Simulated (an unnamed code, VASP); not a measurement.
**One calculation of Ga2B, two programs**

File INCAR:

```
ALGO = Normal
EDIFF = 1E-7
EDIFFG = -0.04
ENCUT = 500
GGA = PE
GGA_COMPAT = False
IBRION = 2
ISIF = 3
ISMEAR = 0
LASPH = True
LCHARG = False
LREAL = False
LWAVE = False
NELM = 120
NELMIN = 4
NSW = 90
PREC = Accurate
SIGMA = 0.1
```

KPOINTS

```
k-points
0
Gamma
  6 6 4
```

POSCAR

```
Ga2B
1.0
    3.2809468700      0.0000000000      0.0000000000
   -1.6404734400      2.8413833400      0.0000000000
    0.0000000000      0.0000000000      4.6323395600
Ga B
2 1
Direct
    0.3333333300      0.6666666700      0.5000000000
    0.6666666700      0.3333333300      0.5000000000
    0.0000000000      0.0000000000      0.5000000000
```

Input for the unnamed code:

```yaml
crystal:
  lattice:
    - [3.28094687, 0.0, 0.0]
    - [-1.64047344, 2.84138334, 0.0]
    - [0.0, 0.0, 4.63233956]
  atoms:
    - { symbol: Ga, position: [0.33333333, 0.66666667, 0.5] }
    - { symbol: Ga, position: [0.66666667, 0.33333333, 0.5] }
    - { symbol: B, position: [0.0, 0.0, 0.5] }
basis:
  ecutwfc: 420
kpoints:
  mp_grid: { grid: [6, 6, 4] }
hamiltonian:
  xc: pbe
scf:
  occupations: { method: gaussian, width: 0.1 }
  lower_state_search: "off"
output:
  forces: true
  stress: true
  eigenvalues: true
relax:
  adjacent_minimum: "off"
  f_tol: 0.04
  max_steps: 70
  cell: { stress_tol: 0.4 }
```

Alike in both runs: task relaxation of cell and atoms; functional PBE; k mesh 6 × 6 × 4; occupations gaussian, width 0.1 eV; no spin polarisation.

```csv
,VASP,unnamed code
version,VASP 6.6.1,unnamed code
potentials or method,"VASP PAW PBE potentials, release 64 (Ga_d, B)","scalar-relativistic, plane waves, PAW"
plane-wave cutoff (eV),500,420
valence electrons in the cell,29,29
```

|  | VASP | unnamed code | unnamed code less VASP |
| --- | --- | --- | --- |
| gap on the k mesh at the Fermi level, each at its own relaxed structure (eV) | none | none | - |
| relaxed volume (Å³/atom) | 23.05 | 14.60 | -8.445 |
| relaxed length of the cell vector where the two differ most in proportion (Å) | 4.623 | 2.480 | -2.1423 |

A gap of «none» marks a metal or a gap that the smearing closes. One of these differences is far larger than is usual between the two programs; its cause wasn't traced.

The k mesh is coarse, so the values compare programs but aren't converged. Noted on VASP's run: the volume moved by over 15 %.

Cost of the runs:

- unnamed code: 34 s of wall time on 1 thread of an Arm Neoverse V2, started by `dft run input.yaml --threads 1 --pin off --max-ram 2560MiB --backend cpu --events-out ev --progress --plain --runs-dir out`.

Each run was timed once on a shared host, so it is rough. The unnamed code's time covers its whole relaxation, of 28 steps. The unnamed code was a development build. These times show the scale of the cost.
